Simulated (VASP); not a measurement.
ZnO: single point with HSE06

ZnO:

```
Zn O
1.0
     0.00000    2.06976    2.06976
     2.06976    0.00000    2.06976
     2.06976    2.06976    0.00000
Zn O
1 1
Cartesian
  0.0000 0.0000 0.0000
  2.0698 2.0698 2.0698
```

This cell differs from its parent crystal: strain -3.0%.

- Program: VASP 6.6.1
- Task: single point
- Functional: HSE06
- Potentials or basis: VASP PAW PBE potentials, release 64 (Zn, O)
- Cutoff: 520 eV
- k mesh: 8 × 8 × 8
- Occupations: gaussian, width 0.01 eV
- Spin: no spin polarisation

```json
{
  "Pressure": "24.7 GPa",
  "Band gap on the k mesh": "3.23 eV (least direct gap 4.83 eV)"
}
```

Levels at points of the mesh, in eV from the valence-band top:
```tsv
k point	band 6	band 7	band 8	band 9	band 10	band 11	band 12	band 13
(0.00, 0.00, 0.00)	-5.94	-1.61	-1.61	-1.61	3.23	20.65	20.71	20.71
(0.50, 0.00, 0.00)	-5.59	-4.40	0.00	0.00	7.44	12.60	15.60	15.60
(0.50, 0.50, 0.00)	-5.44	-5.05	-3.36	-3.36	6.87	13.26	13.75	19.16
```

Run time: 58 min on 4 MPI ranks on Oxide Virtual Turin-like Processor (shared host), peak memory 0.22 GiB a rank.

Caveat: the cell differs from its parent crystal (strain -3.0%); the cell stands under pressure; the structure was generated, so it needn't be the stable form of ZnO; the PAW data sets were made with another functional, which shifts forces and pressure a little. A k mesh can miss the band edges.
